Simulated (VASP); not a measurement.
# KZr4S8 in VASP: a series of runs

KZr4S8 is run at these levels: PBEsol; tasks: single point.

Program: VASP 6.6.1. These are calculated values, not measurements. Logs are shortened: lines on timing, memory, paths and dates and some standing lists are left out, and cuts for length are marked.

### 1 The cell of the first run

The cell holds a slab with vacuum, 13 atoms: a = 7.360 Å, b = 7.360 Å, c = 13.900 Å, α = 90.00°, β = 90.00°, γ = 120.00°.

### 2 Single point, PBEsol, collinear spin

INCAR reads:

```
  ALGO = Normal
  EDIFF = 1E-6
  ENCUT = 520
  GGA = PS
  ISIF = 2
  ISMEAR = -1
  ISPIN = 2
  LASPH = True
  LCHARG = False
  LMAXMIX = 4
  LORBIT = 11
  LREAL = False
  LWAVE = False
  MAGMOM = 0 0 0 0 0 0 0 0 0 0 0 0 1
  NBANDS = 68
  NELM = 150
  PREC = Accurate
  SIGMA = 0.05
```

KPOINTS reads:

```
k-points
0
Gamma
  2 2 1
```

POSCAR reads:

```
KZr4S8
1.0
    7.3600000000      0.0000000000      0.0000000000
   -3.6800000000      6.3739470000      0.0000000000
    0.0000000000      0.0000000000     13.9000000000
Zr S K
4 8 1
Direct
   -0.0015240601     -0.0001518258      0.1732785549
    0.0000321360      0.4978664543      0.1788370856
    0.5004413225     -0.0017175044      0.1788701873
    0.4979605593      0.5003327668      0.1763356706
    0.3335849287      0.1688853995      0.2825622248
    0.1657742657      0.3343048828      0.0731271282
    0.3320907320      0.6661843618      0.2850337783
    0.1673106845      0.8310367589      0.0752997627
    0.8355711050      0.1627658822      0.2842768585
    0.6660650619      0.3322071282      0.0761966707
    0.8294127271      0.6646823801      0.2825264529
    0.6639899425      0.8325472923      0.0731464051
    0.0724514951      0.9255335232      0.4454010203
```

Potentials or basis: VASP PAW PBE potentials, release 64 (Zr_sv, S, K_sv).

The run is started by

```sh
$ cat potpaw_PBE.64/Zr_sv/POTCAR potpaw_PBE.64/S/POTCAR potpaw_PBE.64/K_sv/POTCAR > POTCAR
$ mpirun -np 1 vasp_std > vasp.out
```

OUTCAR:

```text
EDIFF = 1E-6
   ENCUT = 520
   GGA = PS
   ISIF = 2
   ISMEAR = -1
   ISPIN = 2
   LASPH = True
   LORBIT = 11
   LREAL = False
   NELM = 150
   PREC = Accurate

 ion  position               nearest neighbor table
   1  0.998  1.000  0.173-   6 2.55  12 2.55   8 2.55   9 2.59   5 2.62  11 2.62   2 3.66   3 3.66
                             4 3.68   4 3.68   3 3.70   2 3.70
   2  0.000  0.498  0.179-   6 2.56  10 2.56   8 2.57   7 2.58  11 2.59   9 2.59   4 3.66   1 3.66
                             3 3.68   3 3.68   1 3.70   4 3.70
   3  0.500  0.998  0.179-  12 2.56  10 2.56   8 2.57   7 2.58   5 2.59   9 2.59   4 3.66   1 3.66
                             2 3.68   2 3.68   1 3.70   4 3.70
   4  0.498  0.500  0.176-  10 2.56  12 2.56   6 2.56  11 2.58   5 2.58   7 2.60   2 3.66   3 3.66
                             1 3.68   1 3.68   3 3.70   2 3.70
   5  0.334  0.169  0.283-   4 2.58   3 2.59   1 2.62  13 2.93
   6  0.166  0.334  0.073-   1 2.55   4 2.56   2 2.56
   7  0.332  0.666  0.285-   3 2.58   2 2.58   4 2.60
   8  0.167  0.831  0.075-   1 2.55   2 2.57   3 2.57
   9  0.836  0.163  0.284-   1 2.59   3 2.59   2 2.59
  10  0.666  0.332  0.076-   4 2.56   2 2.56   3 2.56
  11  0.829  0.665  0.283-   4 2.58   2 2.59   1 2.62  13 2.93
  12  0.664  0.833  0.073-   1 2.55   4 2.56   3 2.56
  13  0.072  0.926  0.445-  11 2.93   5 2.93

  LATTYP: Found a hexagonal cell.
 ALAT       =     7.3600000000
 C/A-ratio  =     1.8885869565

  Lattice vectors:

 A1 = (   7.3600000000,   0.0000000000,   0.0000000000)
 A2 = (  -3.6800000000,   6.3739470000,   0.0000000000)
 A3 = (   0.0000000000,   0.0000000000,  13.9000000000)

Analysis of symmetry for initial positions (statically):
=====================================================================
 Subroutine PRICEL returns:
 Original cell was already a primitive cell.

 Routine SETGRP: Setting up the symmetry group for a
 hexagonal supercell.

 Subroutine GETGRP returns: Found  1 space group operations
 (whereof  1 operations were pure point group operations)
 out of a pool of 24 trial point group operations.

The static configuration has the point symmetry C_1 .

Analysis of symmetry for dynamics (positions and initial velocities):
=====================================================================
 Subroutine PRICEL returns:
[... 183 lines left out ...]
 k-point     1 :       0.0000    0.0000    0.0000
  band No.  band energies     occupation
      1     -49.1416      1.00000
      2     -49.1245      1.00000
      3     -49.1170      1.00000
      4     -49.1149      1.00000
      5     -30.9869      1.00000
      6     -27.3644      1.00000
[... 257 lines left out ...]
     63       3.0051      0.00000
     64       3.0362      0.00000
 Fermi energy:         0.6100806178

 spin component 2

 k-point     1 :       0.0000    0.0000    0.0000
  band No.  band energies     occupation
      1     -49.1416      1.00000
      2     -49.1245      1.00000
      3     -49.1170      1.00000
      4     -49.1149      1.00000
      5     -30.9869      1.00000
      6     -27.3644      1.00000
[... 257 lines left out ...]
     63       3.0051      0.00000
     64       3.0362      0.00000
 [bands above 64 left out]

------------------------ aborting loop because EDIFF is reached ----------------------------------------

  FORCE on cell =-STRESS in cart. coord.  units (eV):
  Direction    XX          YY          ZZ          XY          YZ          ZX
  --------------------------------------------------------------------------------------
  -------------------------------------------------------------------------------------
  Total       -4.3359327     -3.9455059     -0.3606778      0.3396572      0.0116908     -0.0107557
  in kB      -10.6534937     -9.6942054     -0.8861942      0.8345462      0.0287247     -0.0264270
  external PRESSURE =      -7.0779645 kB  Pullay stress =       0.0000000 kB

 VOLUME and BASIS-vectors are now :
 -----------------------------------------------------------------------------
  energy-cutoff  :      520.00
  volume of cell :      652.08
      direct lattice vectors                 reciprocal lattice vectors
     7.360000000  0.000000000  0.000000000     0.135869565  0.078444330  0.000000000
    -3.680000000  6.373947000  0.000000000     0.000000000  0.156888659  0.000000000
     0.000000000  0.000000000 13.900000000     0.000000000  0.000000000  0.071942446

 POSITION                                       TOTAL-FORCE (eV/Angst)
 -----------------------------------------------------------------------------------
      3.66934      6.37298      2.40857         0.004020     -0.002718     -0.006113
     -1.83191      3.17337      2.48584         0.007180      0.002868      0.006573
      0.00957      6.36300      2.48630         0.001066     -0.007770      0.006638
      1.82377      3.18909      2.45107        -0.010813      0.006159      0.001237
      1.83369      1.07647      3.92761         0.001252      0.001607      0.006580
     -0.01014      2.13084      1.01647        -0.002111     -0.002343     -0.015072
     -0.00737      4.24622      3.96197         0.004234     -0.002354      0.010513
     -1.82681      5.29698      1.04667         0.000094     -0.000423     -0.016639
      5.55082      1.03746      3.95145         0.004085     -0.002524      0.016441
      3.67972      2.11747      1.05913        -0.001671      0.001102     -0.020768
      3.65845      4.23665      3.92712        -0.001150     -0.001894      0.007602
      1.82319      5.30661      1.01674         0.001098      0.002673     -0.015399
     -2.87272      5.89930      6.19107        -0.007283      0.005617      0.018407
 -----------------------------------------------------------------------------------
    total drift:                               -0.000049      0.000075      0.000043

  FREE ENERGIE OF THE ION-ELECTRON SYSTEM (eV)
  ---------------------------------------------------
  free  energy   TOTEN  =       -92.6535113699 eV

  energy  without entropy=      -92.6051113513  energy(sigma->0) =      -92.62931136

 total charge

# of ion       s       p       d       tot
------------------------------------------
    1        2.171   6.015   1.468   9.655
    2        2.171   6.016   1.461   9.647
    3        2.171   6.016   1.461   9.647
    4        2.170   6.016   1.468   9.653
    5        1.324   2.432   0.000   3.756
    6        1.335   2.403   0.000   3.738
    7        1.329   2.406   0.000   3.735
    8        1.334   2.404   0.000   3.738
    9        1.329   2.407   0.000   3.735
   10        1.335   2.403   0.000   3.738
   11        1.324   2.432   0.000   3.756
   12        1.335   2.403   0.000   3.738
   13        1.955   5.564   0.031   7.550
--------------------------------------------------
tot         21.283  48.916   5.888  76.087

 magnetization (x)

# of ion       s       p       d       tot
------------------------------------------
    1       -0.000  -0.000   0.000   0.000
    2       -0.000  -0.000   0.000   0.000
    3       -0.000  -0.000   0.000   0.000
    4       -0.000   0.000   0.000   0.000
    5        0.000  -0.000   0.000  -0.000
    6        0.000   0.000   0.000   0.000
    7        0.000  -0.000   0.000  -0.000
    8        0.000  -0.000   0.000  -0.000
    9       -0.000  -0.000   0.000  -0.000
   10        0.000  -0.000   0.000  -0.000
   11        0.000  -0.000   0.000  -0.000
   12        0.000   0.000   0.000   0.000
   13        0.000   0.000   0.000   0.000
--------------------------------------------------
tot         -0.000  -0.000   0.000   0.000
```

OSZICAR:

```text
N       E                     dE             d eps       ncg     rms          rms(c)
DAV:   1     0.100246701738E+04    0.10025E+04   -0.45534E+04  1160   0.128E+03
DAV:   2     0.108976174254E+02   -0.99157E+03   -0.96792E+03  1456   0.336E+02
[... 20 lines left out ...]
DAV:  23    -0.926534954805E+02   -0.11620E-04   -0.95523E-07   928   0.163E-03    0.115E-03
DAV:  24    -0.926535042447E+02   -0.87642E-05   -0.99647E-07   936   0.142E-03    0.605E-04
DAV:  25    -0.926535081695E+02   -0.39248E-05   -0.38068E-07   880   0.973E-04    0.387E-04
DAV:  26    -0.926535095324E+02   -0.13630E-05   -0.72512E-08   816   0.549E-04    0.232E-04
DAV:  27    -0.926535107784E+02   -0.12460E-05   -0.82867E-08   800   0.473E-04    0.127E-04
DAV:  28    -0.926535113699E+02   -0.59155E-06   -0.46154E-08   796   0.366E-04
   1 F= -.92653511E+02 E0= -.92629311E+02  d E =-.484000E-01  mag=     0.0000
```

Wall time 8.6 min (1 thread of Intel Xeon 6975P-C (Granite Rapids), shared host); peak memory 1.1 GiB.

What came out:

```
Free energy                                           : -92.6535 eV
Largest force                                         : 0.021 eV/Å
Net moment                                            : 0.00 μB per cell
Valence electrons inside the program's atomic spheres : Zr 9.65; S 3.76, 3.74, 3.73 (each value once); K 7.55
```

Forces in eV/Å, atoms in the order of the input:
```
Zr   0.004 -0.003 -0.006
Zr   0.007  0.003  0.007
Zr   0.001 -0.008  0.007
Zr  -0.011  0.006  0.001
S    0.001  0.002  0.007
S   -0.002 -0.002 -0.015
S    0.004 -0.002  0.011
S    0.000  0.000 -0.017
S    0.004 -0.003  0.016
S   -0.002  0.001 -0.021
S   -0.001 -0.002  0.008
S    0.001  0.003 -0.015
K   -0.007  0.006  0.018
```

Levels at points of the mesh, in eV from the Fermi level:
Spin up:
```csv
k point,band 50,band 51,band 52,band 53,band 54,band 55
"(0.00, 0.00, 0.00)",-2.09,-1.18,-1.17,-0.05,-0.04,-0.01
"(0.50, 0.00, 0.00)",-1.99,-1.76,-1.73,0.33,0.35,1.08
"(0.00, 0.50, 0.00)",-1.99,-1.76,-1.73,0.33,0.35,1.08
"(0.50, 0.50, 0.00)",-1.96,-1.78,-1.70,0.28,0.37,1.09
```
Spin down:
```
           k point  band 48  band 49  band 50  band 51  band 52  band 53  band 54  band 55  band 56  band 57
(0.00, 0.00, 0.00)    -2.11    -2.11    -2.09    -1.18    -1.17    -0.05    -0.04    -0.01     0.59     0.59
(0.50, 0.00, 0.00)    -2.32    -2.02    -1.99    -1.76    -1.73     0.33     0.35     1.08     1.11     1.54
(0.00, 0.50, 0.00)    -2.32    -2.02    -1.99    -1.76    -1.73     0.33     0.35     1.08     1.11     1.54
(0.50, 0.50, 0.00)    -2.31    -2.07    -1.96    -1.78    -1.70     0.28     0.37     1.09     1.11     1.55
```

Caveat: the k points lie up to 0.49 Å⁻¹ apart; there is no dipole correction, which matters where the two faces differ; the PAW data sets were made with another functional, which shifts forces and pressure a little.

(Continued in part 2 of 2.)
